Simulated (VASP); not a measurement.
# Si3Ge (R3m) in VASP: further runs

The runs below take Si3Ge through single point, with PBE.

Everything below comes from runs of VASP 6.6.1. Logs are shortened: lines on timing, memory, paths and dates and some standing lists are left out, and cuts for length are marked.

### Step 1. The cell of the first run

The structure is trigonal, space group R3m (No. 160). Conventional cell: a = 3.885 Å, b = 3.885 Å, c = 19.023 Å, α = 90.00°, β = 90.00°, γ = 120.00°. Si (site symmetry 3m) has 3 Si at 2.37 Å and 1 Ge at 2.40 Å within 3.1 Å. Within 3.1 Å of Si (site symmetry 3m) lie 1 Si at 2.35 Å and 3 Ge at 2.39 Å. Within 3.1 Å of Si (site symmetry 3m) lie 4 Si at 2.35 to 2.37 Å. Ge (site symmetry 3m) has 4 Si at 2.39 to 2.40 Å within 3.2 Å.

### Step 2. Single point, PBE

File INCAR:

```
ALGO     = Normal         # electronic algorithm
EDIFF    = 1E-6           # SCF threshold, eV
ENCUT    = 500            # plane-wave cutoff, eV
GGA      = PE             # functional
GGA_COMPAT= F            
ISIF     = 2              # what is computed and relaxed
ISMEAR   = 0              # smearing method
LASPH    = T              # aspherical terms in the spheres
LCHARG   = F              # write CHGCAR
LREAL    = F              # projectors in reciprocal space
LWAVE    = F              # write WAVECAR
NBANDS   = 21             # bands
NELM     = 120            # most SCF steps
PREC     = Accurate       # precision mode
SIGMA    = 0.01           # smearing width, eV
```

File KPOINTS:

```
k-points
0
Gamma
  6 6 6
```

File POSCAR:

```
Si3Ge
1.0
    1.9426527489      1.1215910875      6.3409676215
   -1.9426527489      1.1215910875      6.3409676215
    0.0000000000     -2.2431821750      6.3409676214
Si Ge
3 1
Direct
    1.0013363433      0.0013363433      0.0013363433
    0.4987055952      0.4987055952      0.4987055952
    0.3750071689      0.3750071689      0.3750071689
    0.8749508926      0.8749508926      0.8749508926
```

Potentials or basis: VASP PAW PBE potentials, release 64 (Si, Ge_d).

Command:

```sh
$ cat potpaw_PBE.64/Si/POTCAR potpaw_PBE.64/Ge_d/POTCAR > POTCAR
$ mpirun -np 1 vasp_std > vasp.out
```

OUTCAR:

```text
EDIFF = 1E-6
   ENCUT = 500
   GGA = PE
   ISIF = 2
   ISMEAR = 0
   LASPH = T
   LREAL = F
   NELM = 120
   PREC = Accurate

 ion  position               nearest neighbor table
   1  0.001  0.001  0.001-   3 2.37   3 2.37   3 2.37   4 2.40
   2  0.499  0.499  0.499-   3 2.35   4 2.39   4 2.39   4 2.39
   3  0.375  0.375  0.375-   2 2.35   1 2.37   1 2.37   1 2.37
   4  0.875  0.875  0.875-   2 2.39   2 2.39   2 2.39   1 2.40

  LATTYP: Found a trigonal (rhomboedric) cell.
 ALAT       =     6.7260491113
 COS(alpha) =     0.8331599615

  Lattice vectors:

 A1 = (   1.9426527489,   1.1215910875,   6.3409676215)
 A2 = (  -1.9426527489,   1.1215910875,   6.3409676215)
 A3 = (   0.0000000000,  -2.2431821750,   6.3409676214)

Analysis of symmetry for initial positions (statically):
=====================================================================
 Subroutine PRICEL returns:
 Original cell was already a primitive cell.

 Routine SETGRP: Setting up the symmetry group for a
 trigonal (rhombohedral) supercell.

 Subroutine GETGRP returns: Found  6 space group operations
 (whereof  6 operations were pure point group operations)
 out of a pool of 12 trial point group operations.

The static configuration has the point symmetry C_3v.

Analysis of symmetry for dynamics (positions and initial velocities):
=====================================================================
 Subroutine PRICEL returns:
 Original cell was already a primitive cell.

 Routine SETGRP: Setting up the symmetry group for a
 trigonal (rhombohedral) supercell.

 Subroutine GETGRP returns: Found  6 space group operations
 (whereof  6 operations were pure point group operations)
 out of a pool of 12 trial point group operations.

The dynamic configuration has the point symmetry C_3v.

 Subroutine INISYM returns: Found  6 space group operations
 (whereof  6 operations are pure point group operations),
 and found     1 'primitive' translations

----------------------------------------------------------------------------------------

                                     Primitive cell

  volume of cell :      82.8966

  direct lattice vectors                    reciprocal lattice vectors
     1.942652749  1.121591087  6.340967621     0.257380018  0.148598423  0.052568212
    -1.942652749  1.121591087  6.340967621    -0.257380018  0.148598423  0.052568212
[... 82 lines left out ...]
   ICHARG =      2    charge: 1-file 2-atom 10-const
   ISPIN  =      1    spin polarized calculation?
   LNONCOLLINEAR =      F non collinear calculations
   LSORBIT =      F    spin-orbit coupling
   LASPH  =      T    aspherical Exc in radial PAW
   ENCUT  =  500.0 eV  36.75 Ry    6.06 a.u.  12.26 12.26 12.26*2*pi/ulx,y,z
   NELM   =    120;   NELMIN=  2; NELMDL= -5     # of ELM steps
   EDIFF  = 0.1E-05   stopping-criterion for ELM
   LREAL  =      F    real-space projection
   EDIFFG = 0.1E-04   stopping-criterion for IOM
   NSW    =      0    number of steps for IOM
   IBRION =     -1    ionic relax: 0-MD 1-quasi-New 2-CG
   NFREE  =      0    steps in history (QN), initial steepest desc. (CG)
   ISIF   =      2    stress and relaxation
   ISYM   =      2    0-nonsym 1-usesym 2-fastsym
   POTIM  = 0.5000    time-step for ionic-motion
   TEBEG  =    0.0;   TEEND  =   0.0 temperature during run
   PSTRESS=    0.0 pullay stress
   NELECT =      26.0000    total number of electrons
   NUPDOWN=      -1.0000    fix difference up-down
   EMIN   =  10.00;   EMAX   =-10.00  energy-range for DOS
   EFERMI =   0.00;   METHOD = LEGACY
   ISMEAR =     0;   SIGMA  =   0.01  broadening in eV -4-tet -1-fermi 0-gaus
   EFERMI_NEDOS =   21; number of points for ismear=-14 and -15
   IALGO  =     38    algorithm
   IMIX   =      4    mixing-type and parameters
     AMIX     =   0.40;   BMIX     =  1.00
     AMIX_MAG =   1.60;   BMIX_MAG =  1.00
  volume/ion in A,a.u.               =      20.72       139.85
  Fermi-wavevector in a.u.,A,eV,Ry     =   1.112296  2.101935 16.833166  1.237203
  Thomas-Fermi vector in A             =   2.248869
   LORBIT       =      0    0 simple, 1 ext, 2 COOP (PROOUT), +10 PAW based schemes
   GGA     = PE    functional components
   LHFCALC =     F    Hartree Fock is set to
   AEXX    =    0.0000 exact exchange contribution
   IVDW    =     0    specifies the selected vdW correction
   LEPSILON=     F    determine dielectric tensor
   LRPA    =     F    only Hartree local field effects (RPA)
 non-spin polarized calculation
 Gauss-broadening in eV      SIGMA  =   0.01
  energy-cutoff  :      500.00
  volume of cell :       82.90
 maximum number of plane-waves:      2129
 NGX is ok and might be reduce to    50
   NGX = 25   NGY = 25   NGZ = 25

 number of electron      26.0000007 magnetization

 Free energy of the ion-electron system (eV)
  ---------------------------------------------------
  ext. energy  EPLUGINS =         0.00000000
  ---------------------------------------------------
  free energy    TOTEN  =       -20.69580282 eV

  energy without entropy =      -20.69580282  energy(sigma->0) =      -20.69580282

 E-fermi :   5.6728     XC(G=0):  -9.5419

 val. band max:        5.5986158681   @ k =   0.0000   0.0000   0.0000
 cond. band min:       6.1865165512   @ k =   0.5000   0.5000   0.0000
 fundamental gap:      0.5879006831
 Fermi energy:         5.6727878162

 k-point     1 :       0.0000    0.0000    0.0000
  band No.  band energies     occupation
      1     -18.6254      2.00000
      2     -18.6200      2.00000
      3     -18.6200      2.00000
      4     -18.5938      2.00000
      5     -18.5938      2.00000
      6      -6.6021      2.00000
[... 565 lines left out ...]
     20      12.9500      0.00000
     21      13.1296      0.00000

 [... further k-points ...]
[... 5 lines left out ...]
  --------------------------------------------------------------------------------------
  -------------------------------------------------------------------------------------
  Total        0.9232368      0.9232368      0.8166422      0.0000000      0.0000000      0.0000000
  in kB       17.8437926     17.8437926     15.7835927      0.0000000      0.0000000      0.0000000
  external PRESSURE =      17.1570593 kB  Pullay stress =       0.0000000 kB

 VOLUME and BASIS-vectors are now :
 -----------------------------------------------------------------------------
  energy-cutoff  :      500.00
  volume of cell :       82.90
      direct lattice vectors                 reciprocal lattice vectors
     1.942652749  1.121591087  6.340967621     0.257380018  0.148598423  0.052568212
    -1.942652749  1.121591087  6.340967621    -0.257380018  0.148598423  0.052568212
     0.000000000 -2.243182175  6.340967621     0.000000000 -0.297196846  0.052568212

 POSITION                                       TOTAL-FORCE (eV/Angst)
 -----------------------------------------------------------------------------------
      0.00000      0.00000      0.02542         0.000000     -0.000000      0.077000
      0.00000      0.00000      9.48683         0.000000     -0.000000     -0.071713
      0.00000      0.00000      7.13372         0.000000      0.000000     -0.006195
      0.00000      0.00000     16.64411         0.000000      0.000000      0.000908
 -----------------------------------------------------------------------------------
    total drift:                               -0.000000      0.000000      0.000156

  FREE ENERGIE OF THE ION-ELECTRON SYSTEM (eV)
  ---------------------------------------------------
  free  energy   TOTEN  =       -20.6958028185 eV

  energy  without entropy=      -20.6958028185  energy(sigma->0) =      -20.69580282
```

Run time: 3.2 min. Hardware: 1 thread of Intel Xeon 8259CL, shared host; peak memory 0.36 GiB.

Results:

```yaml
Free_energy: -20.6958 eV
Pressure: 1.7 GPa
Largest_force: 0.077 eV/Å
Band_gap_on_the_k_mesh: 0.59 eV, indirect (least direct gap 1.13 eV)
```

Forces in eV/Å, atoms in the order of the input:
```
Si   0.000  0.000  0.077
Si   0.000  0.000 -0.072
Si   0.000  0.000 -0.006
Ge   0.000  0.000  0.001
```

### Step 3. Single point, PBE

File INCAR:

```
SYSTEM = Si3Ge
PREC = Accurate
ENCUT = 520
EDIFF = 1E-6
ISMEAR = 0
SIGMA = 0.01
LREAL = .False.
LASPH = .True.
NELM = 100
ALGO = Normal
ISIF = 2
LWAVE = .False.
LCHARG = .False.
GGA = PE
NBANDS = 21
```

File KPOINTS:

```
regular mesh
0
Gamma
  6 6 6
  0 0 0
```

POSCAR is that of step 2.

Potentials or basis: VASP PAW PBE potentials, release 64 (Si, Ge_d).

Command:

```sh
$ cat potpaw_PBE.64/Si/POTCAR potpaw_PBE.64/Ge_d/POTCAR > POTCAR
$ mpirun -np 1 vasp_std > vasp.out
```

Wall time 2 min (1 thread of Intel Xeon 6975P-C, shared host); peak memory 0.36 GiB.

It converged, with:

* Free energy: -20.6960 eV
* Pressure: 1.8 GPa
* Largest force: 0.077 eV/Å
* Band gap on the k mesh: 0.59 eV, indirect (least direct gap 1.13 eV)

Forces on the atoms (eV/Å):
```
Si   0.000  0.000  0.077
Si   0.000  0.000 -0.072
Si   0.000  0.000 -0.006
Ge   0.000  0.000  0.001
```

Stress tensor (GPa, compression positive):
```
1.84 0.00 0.00
0.00 1.84 0.00
0.00 0.00 1.64
```

Levels at points of the mesh, in eV from the valence-band top:
```tsv
k point	band 9	band 10	band 11	band 12	band 13	band 14	band 15	band 16	band 17	band 18
(0.00, 0.00, 0.00)	-1.30	-1.30	-0.03	0.00	0.00	1.13	2.46	2.49	2.49	2.58
(0.50, 0.00, 0.00)	-6.46	-3.64	-3.56	-2.37	-2.19	1.30	1.69	4.32	4.59	5.47
(0.50, 0.50, 0.00)	-7.08	-2.94	-2.93	-1.27	-1.27	0.59	0.76	1.27	3.41	3.45
(0.50, 0.50, 0.50)	-3.94	-0.98	-0.98	-0.66	-0.66	1.65	1.71	3.29	3.29	3.72
```

A k mesh can miss the band edges. A hybrid or GW would open this gap; PBE tends to underestimate it.
